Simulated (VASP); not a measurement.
# Bi2Te3 in VASP: notebook

The runs below take Bi2Te3 through single point, with PBE.

All numbers are computed with VASP 6.6.1; they aren't measurements. Logs are shortened: lines on timing, memory, paths and dates and some standing lists are left out, and cuts for length are marked.

**Experimental background.**

“Vacancy and Antisite-Induced Ferromagnetism in Liquid-Phase Exfoliated Bi2Te3”, 2024, arxiv:2412.10539 quotes, for a bulk crystal of Bi2Te3: band gap 0.17 eV.

The results are compared with them further down.

### Step 1. The cell of the first run

The structure is trigonal, space group R3m (No. 160). Conventional cell: a = 4.476 Å, b = 4.476 Å, c = 29.529 Å, α = 90.00°, β = 90.00°, γ = 120.00°. Bi (site symmetry 3m) has 3 Te at 3.12 Å and 3 Bi at 3.44 Å within 4.1 Å. Within 4.1 Å of Bi (site symmetry 3m) lie 3 Te at 3.13 Å and 3 Bi at 3.44 Å. Te (site symmetry 3m) has 6 Te at 3.26 to 3.30 Å within 4.3 Å. Te (site symmetry 3m) has 3 Bi at 3.12 Å and 3 Te at 3.30 Å within 4.1 Å. Te (site symmetry 3m) has 3 Bi at 3.13 Å and 3 Te at 3.26 Å within 4.1 Å.

### Step 2. Single point, PBE

File INCAR:

```
  ALGO = Normal
  EDIFF = 1E-6
  ENCUT = 500
  GGA = PE
  GGA_COMPAT = False
  ISIF = 2
  ISMEAR = 0
  LASPH = True
  LCHARG = False
  LREAL = False
  LWAVE = False
  NBANDS = 32
  NELM = 120
  PREC = Accurate
  SIGMA = 0.1
```

File KPOINTS:

```
k-points
0
Gamma
  6 6 6
```

File POSCAR:

```
Bi2Te3
1.0
    2.2378091603      1.2919997211      9.8428625595
   -2.2378091603      1.2919997211      9.8428625595
    0.0000000000     -2.5839994422      9.8428625595
Bi Te
2 3
Direct
    0.8101658250      0.8101658250      0.8101658250
    0.3998190994      0.3998190994      0.3998190994
    0.6056269222      0.6056269222      0.6056269222
    0.2029717527      0.2029717527      0.2029717527
    0.0064164007      0.0064164007      0.0064164007
```

Potentials or basis: VASP PAW PBE potentials, release 64 (Bi_d, Te).

Command:

```console
$ cat potpaw_PBE.64/Bi_d/POTCAR potpaw_PBE.64/Te/POTCAR > POTCAR
$ mpirun -np 1 vasp_std > vasp.out
```

OUTCAR:

```text
EDIFF = 1E-6
   ENCUT = 500
   GGA = PE
   ISIF = 2
   ISMEAR = 0
   LASPH = True
   LREAL = False
   NELM = 120
   PREC = Accurate

 ion  position               nearest neighbor table
   1  0.810  0.810  0.810-   4 3.12   4 3.12   4 3.12   2 3.44   2 3.44   2 3.44
   2  0.400  0.400  0.400-   5 3.13   5 3.13   5 3.13   1 3.44   1 3.44   1 3.44
   3  0.606  0.606  0.606-   5 3.26   5 3.26   5 3.26   4 3.30   4 3.30   4 3.30
   4  0.203  0.203  0.203-   1 3.12   1 3.12   1 3.12   3 3.30   3 3.30   3 3.30
   5  0.006  0.006  0.006-   2 3.13   2 3.13   2 3.13   3 3.26   3 3.26   3 3.26

  LATTYP: Found a trigonal (rhomboedric) cell.
 ALAT       =    10.1763940805
 COS(alpha) =     0.9032862425

  Lattice vectors:

 A1 = (   2.2378091603,   1.2919997211,   9.8428625595)
 A2 = (  -2.2378091603,   1.2919997211,   9.8428625595)
 A3 = (   0.0000000000,  -2.5839994422,   9.8428625595)

Analysis of symmetry for initial positions (statically):
=====================================================================
 Subroutine PRICEL returns:
 Original cell was already a primitive cell.

 Routine SETGRP: Setting up the symmetry group for a
 trigonal (rhombohedral) supercell.

 Subroutine GETGRP returns: Found  6 space group operations
 (whereof  6 operations were pure point group operations)
 out of a pool of 12 trial point group operations.

The static configuration has the point symmetry C_3v.

Analysis of symmetry for dynamics (positions and initial velocities):
=====================================================================
 Subroutine PRICEL returns:
 Original cell was already a primitive cell.

 Routine SETGRP: Setting up the symmetry group for a
 trigonal (rhombohedral) supercell.

 Subroutine GETGRP returns: Found  6 space group operations
 (whereof  6 operations were pure point group operations)
 out of a pool of 12 trial point group operations.

The dynamic configuration has the point symmetry C_3v.

 Subroutine INISYM returns: Found  6 space group operations
 (whereof  6 operations are pure point group operations),
 and found     1 'primitive' translations

----------------------------------------------------------------------------------------

                                     Primitive cell

  volume of cell :     170.7490

[... 88 lines left out ...]
   ISPIN  =      1    spin polarized calculation?
   LNONCOLLINEAR =      F non collinear calculations
   LSORBIT =      F    spin-orbit coupling
   LASPH  =      T    aspherical Exc in radial PAW
   ENCUT  =  500.0 eV  36.75 Ry    6.06 a.u.  18.55 18.55 18.55*2*pi/ulx,y,z
   NELM   =    120;   NELMIN=  2; NELMDL= -5     # of ELM steps
   EDIFF  = 0.1E-05   stopping-criterion for ELM
   LREAL  =      F    real-space projection
   EDIFFG = 0.1E-04   stopping-criterion for IOM
   NSW    =      0    number of steps for IOM
   IBRION =     -1    ionic relax: 0-MD 1-quasi-New 2-CG
   NFREE  =      0    steps in history (QN), initial steepest desc. (CG)
   ISIF   =      2    stress and relaxation
   ISYM   =      2    0-nonsym 1-usesym 2-fastsym
   POTIM  = 0.5000    time-step for ionic-motion
   TEBEG  =    0.0;   TEEND  =   0.0 temperature during run
   PSTRESS=    0.0 pullay stress
   NELECT =      48.0000    total number of electrons
   NUPDOWN=      -1.0000    fix difference up-down
   EMIN   =  10.00;   EMAX   =-10.00  energy-range for DOS
   EFERMI =   0.00;   METHOD = LEGACY
   ISMEAR =     0;   SIGMA  =   0.10  broadening in eV -4-tet -1-fermi 0-gaus
   EFERMI_NEDOS =   21; number of points for ismear=-14 and -15
   IALGO  =     38    algorithm
   IMIX   =      4    mixing-type and parameters
     AMIX     =   0.40;   BMIX     =  1.00
     AMIX_MAG =   1.60;   BMIX_MAG =  1.00
  volume/ion in A,a.u.               =      34.15       230.45
  Fermi-wavevector in a.u.,A,eV,Ry     =   1.072431  2.026600 15.648161  1.150107
  Thomas-Fermi vector in A             =   2.208200
   LORBIT       =      0    0 simple, 1 ext, 2 COOP (PROOUT), +10 PAW based schemes
   GGA     = PE    functional components
   LHFCALC =     F    Hartree Fock is set to
   AEXX    =    0.0000 exact exchange contribution
   IVDW    =     0    specifies the selected vdW correction
   LEPSILON=     F    determine dielectric tensor
   LRPA    =     F    only Hartree local field effects (RPA)
 non-spin polarized calculation
 Gauss-broadening in eV      SIGMA  =   0.10
  energy-cutoff  :      500.00
  volume of cell :      170.75
 maximum number of plane-waves:      4354
 NGX is ok and might be reduce to    80

 number of electron      47.9999997 magnetization

 Free energy of the ion-electron system (eV)
  ---------------------------------------------------
  ext. energy  EPLUGINS =         0.00000000
  ---------------------------------------------------
  free energy    TOTEN  =       -17.14968307 eV

  energy without entropy =      -17.13870208  energy(sigma->0) =      -17.14419257

 E-fermi :   6.2453     XC(G=0):  -9.3364

 val. band max:        6.2254663565   @ k =   0.0000   0.0000   0.0000
 cond. band min:       6.2915360220   @ k =   0.5000   0.1667   0.1667
 fundamental gap:      0.0660696655
 Fermi energy:         6.2453147714

 k-point     1 :       0.0000    0.0000    0.0000
  band No.  band energies     occupation
      1     -16.7375      2.00000
      2     -16.7375      2.00000
      3     -16.6977      2.00000
      4     -16.6977      2.00000
      5     -16.6935      2.00000
      6     -16.6275      2.00000
[... 829 lines left out ...]
     31      10.6019      0.00000
     32      11.4275      0.00000

 [... further k-points ...]
[... 5 lines left out ...]
  --------------------------------------------------------------------------------------
  -------------------------------------------------------------------------------------
  Total        0.0223593      0.0223593      0.1459343      0.0000000      0.0000000      0.0000000
  in kB        0.2098021      0.2098021      1.3693354      0.0000000      0.0000000      0.0000000
  external PRESSURE =       0.5963132 kB  Pullay stress =       0.0000000 kB

 VOLUME and BASIS-vectors are now :
 -----------------------------------------------------------------------------
  energy-cutoff  :      500.00
  volume of cell :      170.75
      direct lattice vectors                 reciprocal lattice vectors
     2.237809160  1.291999721  9.842862560     0.223432815  0.128998996  0.033865487
    -2.237809160  1.291999721  9.842862560    -0.223432815  0.128998996  0.033865487
     0.000000000 -2.583999442  9.842862560     0.000000000 -0.257997992  0.033865487

 POSITION                                       TOTAL-FORCE (eV/Angst)
 -----------------------------------------------------------------------------------
      0.00000      0.00000     23.92305         0.000000      0.000000     -0.024899
      0.00000      0.00000     11.80609         0.000000     -0.000000     -0.016070
      0.00000      0.00000     17.88331         0.000000      0.000000     -0.025582
      0.00000      0.00000      5.99347         0.000000      0.000000      0.032890
      0.00000      0.00000      0.18947         0.000000     -0.000000      0.033660
 -----------------------------------------------------------------------------------
    total drift:                               -0.000000     -0.000000      0.000124

  FREE ENERGIE OF THE ION-ELECTRON SYSTEM (eV)
  ---------------------------------------------------
  free  energy   TOTEN  =       -17.1496830672 eV

  energy  without entropy=      -17.1387020821  energy(sigma->0) =      -17.14419257
```

It took 21 min on 1 thread of Oxide Virtual Turin-like, shared host; peak memory 0.91 GiB.

What came out:

```yaml
Free_energy: -17.1497 eV
Pressure: 0.1 GPa
Largest_force: 0.034 eV/Å
Band_gap_on_the_k_mesh: zero (bands 24 and 25 overlap by 0.03 eV)
```

Forces on the atoms (eV/Å):
```
Bi   0.000  0.000 -0.025
Bi   0.000  0.000 -0.016
Te   0.000  0.000 -0.026
Te   0.000  0.000  0.033
Te   0.000  0.000  0.034
```

Levels at points of the mesh, in eV from the Fermi level:
| k point | band 20 | band 21 | band 22 | band 23 | band 24 | band 25 | band 26 | band 27 | band 28 | band 29 |
| --- | --- | --- | --- | --- | --- | --- | --- | --- | --- | --- |
| (0.00, 0.00, 0.00) | -2.06 | -1.97 | -0.59 | -0.58 | -0.58 | -0.02 | 0.15 | 0.15 | 2.07 | 2.07 |
| (0.50, 0.00, 0.00) | -3.19 | -3.16 | -2.30 | -0.43 | -0.16 | -0.08 | 0.30 | 2.48 | 3.01 | 3.38 |
| (0.50, 0.50, 0.00) | -2.65 | -2.24 | -1.80 | -1.39 | -0.27 | 0.21 | 1.64 | 1.68 | 2.05 | 2.54 |
| (0.50, 0.50, 0.50) | -1.99 | -1.38 | -1.29 | -0.89 | -0.89 | 0.70 | 0.85 | 0.85 | 1.47 | 1.47 |

Caveat: spin-orbit coupling is left out, which moves the levels of the heavy elements.

### Step 3. Single point, PBE

File INCAR:

```
SYSTEM = Bi2Te3
ALGO = Normal
EDIFF = 1E-6
ENCUT = 500
GGA = PE
GGA_COMPAT = .False.
ISIF = 2
ISMEAR = 0
ISYM = 0
LASPH = .True.
LCHARG = .True.
LELF = .True.
LREAL = .False.
LVHAR = .True.
LWAVE = .False.
NBANDS = 32
NELM = 120
PREC = Accurate
SIGMA = 0.1
```

File KPOINTS:

```
k-points
0
Gamma
  8 4 9
  0 0 0
```

File POSCAR:

```
Bi2Te3
1.0
    4.4688121548      0.0000000000      0.0000000000
    0.0000000000     10.1887524207      0.0000000000
    2.2344060774     -0.9800160633      3.7439658214
Bi Te
2 3
Direct
    0.1903317965      0.4290046106      0.6193364070
    0.5996682600      0.2009952201      0.8006634800
    0.3949995299      0.8150014104      0.2100009403
    0.7964108768      0.6107673697      0.4071782465
   -0.0064104631      0.0192313893      0.0128209262
```

Potentials or basis: VASP PAW PBE potentials, release 64 (Bi_d, Te).

Command:

```console
$ cat potpaw_PBE.64/Bi_d/POTCAR potpaw_PBE.64/Te/POTCAR > POTCAR
$ mpirun -np 1 vasp_std > vasp.out
```

Run time: 13 min. Hardware: 1 thread of Oxide Virtual Turin-like, shared host; peak memory 0.71 GiB.

The run converged. Its results:

```
Free energy            : -17.1559 eV
Pressure               : 0.0 GPa
Largest force          : 0.030 eV/Å
Band gap on the k mesh : zero (bands 24 and 25 overlap by 0.10 eV)
```

Forces in eV/Å, atoms in the order of the input:
```
Bi  -0.006 -0.005 -0.028
Bi   0.006  0.005  0.028
Te   0.000  0.000  0.000
Te   0.004  0.019  0.022
Te  -0.004 -0.019 -0.022
```

Stress tensor (GPa, compression positive):
```
 0.06  0.06 -0.02
 0.06 -0.05 -0.02
-0.02 -0.02 -0.13
```

Levels at points of the mesh, in eV from the Fermi level:
```
           k point  band 22  band 23  band 24  band 25  band 26  band 27
(0.00, 0.00, 0.00)    -0.55    -0.54    -0.51    -0.01     0.15     0.15
(0.50, 0.00, 0.00)    -2.34    -0.39    -0.13    -0.06     0.27     2.47
(0.00, 0.50, 0.00)    -1.24    -0.87    -0.87     0.75     0.85     0.85
(0.50, 0.50, 0.00)    -1.78    -1.40    -0.25     0.17     1.67     1.67
```

Caveat: spin-orbit coupling is left out, which moves the levels of the heavy elements.

### Step 4. Against experiment

Step 3. A measured gap of Bi2Te3 is 0.17 eV (quoted in “Vacancy and Antisite-Induced Ferromagnetism in Liquid-Phase Exfoliated Bi2Te3”, 2024, arxiv:2412.10539); the calculated 0.00 eV misses it by -0.17 eV. Spin-orbit coupling on Bi, Te is left out. The value is that of PBE on a finite k mesh, which can miss the band edges, without temperature or zero-point motion. Semilocal functionals fall short of measured gaps as a rule.

The gap in the log of VASP goes by the Fermi energy; the results here count the filled bands.